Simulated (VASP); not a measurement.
SiC:

```xyz
2
Lattice="0.0000 2.1790 2.1790 2.1790 0.0000 2.1790 2.1790 2.1790 0.0000" Properties=species:S:1:pos:R:3 pbc="T T T"
Si    0.0000    0.0000    0.0000
C     3.2685    3.2685    3.2685
```

```yaml
Program: VASP 6.6.1
Task: relaxation of cell and atoms
Functional: PBEsol
Dispersion: D3(BJ)
Potentials_or_basis: VASP PAW PBE potentials, release 64 (Si, C)
Cutoff: 600 eV
k_mesh: 10 × 10 × 10
Occupations: fermi-dirac, width 0.05 eV
Spin: no spin polarisation
```

At the start: pressure -3.8 GPa; volume 10.35 Å³/atom.

Task: How do energy, volume and symmetry change on relaxing?

Result: Over 3 steps the energy falls by 2.1 meV/atom and the volume is 10.17 Å³/atom (-1.7 %); space group F-43m (No. 216, to 0.1 Å) before and after.

Step by step:
```tsv
step	energy change (eV)	largest force (eV/Å)	pressure (GPa)	volume (Å³)
1	0.0000	0.0000	-3.76	20.69
2	0.0007	0.0000	4.31	19.97
3	-0.0042	0.0000	0.00	20.34
```

Final structure:
```
Si C
1.0
     0.00000    2.16666    2.16666
     2.16666    0.00000    2.16666
     2.16666    2.16666    0.00000
Si C
1 1
Direct
  0.00000 0.00000 0.00000
  0.75000 0.75000 0.75000
```

Caveat: the PAW data sets were made with another functional, which shifts forces and pressure a little.

Time and hardware: the PBEsol+D3(BJ) cell relaxation behind this (2 atoms in its input) took 19 s of wall time on one MPI rank of Intel Xeon 6975P-C (Granite Rapids). Launch command: `mpirun -np 1 vasp_std > vasp.out`. The host was shared, so the time is rough.
